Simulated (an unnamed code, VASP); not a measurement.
**Mg7Fe: VASP beside the unnamed code**

File INCAR:

```
SYSTEM = Mg7Fe
  PREC = Accurate
  ENCUT = 520
  EDIFF = 1E-7
  ISMEAR = -1
  SIGMA = 0.05
  LREAL = .FALSE.
  LASPH = .TRUE.
  NELM = 150
  ALGO = Normal
  ISIF = 2
  LWAVE = .FALSE.
  LCHARG = .FALSE.
  ISPIN = 2
  MAGMOM = 3 0 0 0 0 0 0 0
  LORBIT = 11
  LMAXMIX = 4
  GGA = PE
  NBANDS = 25
```

KPOINTS

```
regular mesh
0
G
  5 5 6
  0 0 0
```

POSCAR

```
Mg7Fe
1.0
    6.1301789719      0.0000000000      0.0000000000
   -3.0650894860      5.3088907194      0.0000000000
    0.0000000000      0.0000000000      4.9088930000
Fe Mg
1 7
Direct
   -0.0034370000     -0.0030520000      0.0050390000
    0.3348200000      0.6565170000      0.5033210000
    0.8491600000      0.6902130000      0.5060070000
    0.8431680000      0.1573220000      0.5052250000
    0.3118010000      0.1564320000      0.4909790000
    1.0070660000      0.5050980000      0.0108440000
    0.4962650000      0.5007100000     -0.0064180000
    0.4922840000      0.0035540000      0.0067710000
```

Contents of input.yaml:

```yaml
crystal:
  lattice:
    - [6.1301789719, 0.0, 0.0]
    - [-3.065089486, 5.3088907194, 0.0]
    - [0.0, 0.0, 4.908893]
  atoms:
    - { symbol: Fe, position: [-0.003437, -0.003052, 0.005039], spin: 3.0 }
    - { symbol: Mg, position: [0.33482, 0.656517, 0.503321] }
    - { symbol: Mg, position: [0.84916, 0.690213, 0.506007] }
    - { symbol: Mg, position: [0.843168, 0.157322, 0.505225] }
    - { symbol: Mg, position: [0.311801, 0.156432, 0.490979] }
    - { symbol: Mg, position: [1.007066, 0.505098, 0.010844] }
    - { symbol: Mg, position: [0.496265, 0.50071, -0.006418] }
    - { symbol: Mg, position: [0.492284, 0.003554, 0.006771] }
hamiltonian:
  xc: pbe
  pseudopotentials: { kind: paw }
magnetization:
  spin_polarized: true
kpoints:
  mp_grid: { grid: [5, 5, 6] }
scf:
  occupations: { method: fermi_dirac, width: 0.05 }
output:
  forces: true
  stress: true
  eigenvalues: true
  write_density: true
  write_potential: true
  elf: true
  volumetric_format: npy
```

Change from the starting cell: atoms moved at random, drawn with an rms of 0.05 Å.

Alike in both runs: task single point; functional PBE; k mesh 5 × 5 × 6; occupations fermi-dirac, width 0.05 eV; collinear spin.

|  | VASP | unnamed code |
| --- | --- | --- |
| version | VASP 6.6.1 | unnamed code |
| potentials or method | VASP PAW PBE potentials, release 64 (Fe, Mg) | unnamed-code PAW |
| plane-wave cutoff (eV) | 520 | 420 |
| valence electrons in the cell | 22 | 86 |

The unnamed code gave:

* gap on the k mesh at the Fermi level (eV): none
* pressure (GPa): 1.6
* traceless stress, the component that is largest in VASP (GPa): -0.34
* rms of the force components (eV/Å): 0.143
* net moment per atom (μB): 0.30
* size of the moment on the site where the two differ most (μB): 2.66

Question: What did VASP give for the same quantities?

Answer: gap on the k mesh at the Fermi level (eV): none; pressure (GPa): 1.5; traceless stress, the component that is largest in VASP (GPa): -0.36; rms of the force components (eV/Å): 0.144; net moment per atom (μB): 0.30; size of the moment on the site where the two differ most (μB): 2.60.

Site moments also hang on the region over which each program counts them. Atom by atom the forces differ by 0.001 eV/Å (rms over components). A gap of «none» marks a metal or a gap that the smearing closes. VASP's potentials hold 22 valence electrons a cell and the unnamed code's 86, so a difference there can come from the potentials and not from the codes.

Run times:

|  | VASP | unnamed code |
| --- | --- | --- |
| wall time | not given | 50 s |
| run on | 1 core | 4 threads |
| processor | virtual AMD Turin | Arm Neoverse V2 |
| launch command | `mpirun -np 1 vasp_std > vasp.out` | `dft run input.yaml --threads 4 --pin off --max-ram 10240MiB --backend cpu --events-out ev --progress --plain --runs-dir out` |

Each run was timed once on a shared host, so it is rough. A time includes anything else that the run computed. The unnamed code was a development build.
